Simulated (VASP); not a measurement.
Al3Ru2: single point with r2SCAN

The system is Al3Ru2.

```
CELL_PARAMETERS angstrom
-1.53890 1.53890 7.14310
1.53890 -1.53890 7.14310
1.53890 1.53890 -7.14310
ATOMIC_POSITIONS crystal
Al 0.00000 0.00000 0.00000
Al 0.80618 0.80618 0.00000
Al 0.19382 0.19382 0.00000
Ru 0.60587 0.60587 0.00000
Ru 0.39413 0.39413 0.00000
```

* Program: VASP 6.6.1
* Task: single point
* Functional: r2SCAN
* Potentials or basis: VASP PAW PBE potentials, release 64 (Al, Ru_pv)
* Cutoff: 520 eV
* k mesh: 12 × 12 × 12, shifted
* Occupations: gaussian, width 0.1 eV
* Spin: no spin polarisation
* Dipole correction: no
* Further INCAR settings: ALGO = Normal; EDIFF = 1e-07; NBANDS = 26

```yaml
Pressure: -0.2 GPa
Largest_force: 0.076 eV/Å
Band_gap_on_the_k_mesh: zero (an odd number of electrons rules out a gap without spin polarisation)
```

Forces in eV/Å, atoms in the order of the input:
```
Al   0.000  0.000  0.000
Al   0.000  0.000 -0.076
Al   0.000  0.000  0.076
Ru   0.000  0.000 -0.069
Ru   0.000  0.000  0.069
```

Stress tensor (GPa, compression positive):
```
-0.28  0.00  0.00
 0.00 -0.28  0.00
 0.00  0.00  0.00
```

Levels at points of the mesh, in eV from the Fermi level:
```tsv
k point	band 15	band 16	band 17	band 18	band 19	band 20	band 21	band 22	band 23	band 24
(0.04, 0.04, 0.04)	-1.38	-1.14	-1.03	-0.67	-0.49	3.84	4.48	5.10	5.29	5.94
```

It took 50 min on 1 thread of Intel(R) Xeon(R) Platinum 8488C (Sapphire Rapids), on a shared host, peak memory 0.59 GiB.

Caveat: the PAW data sets were made with another functional, which shifts forces and pressure a little.
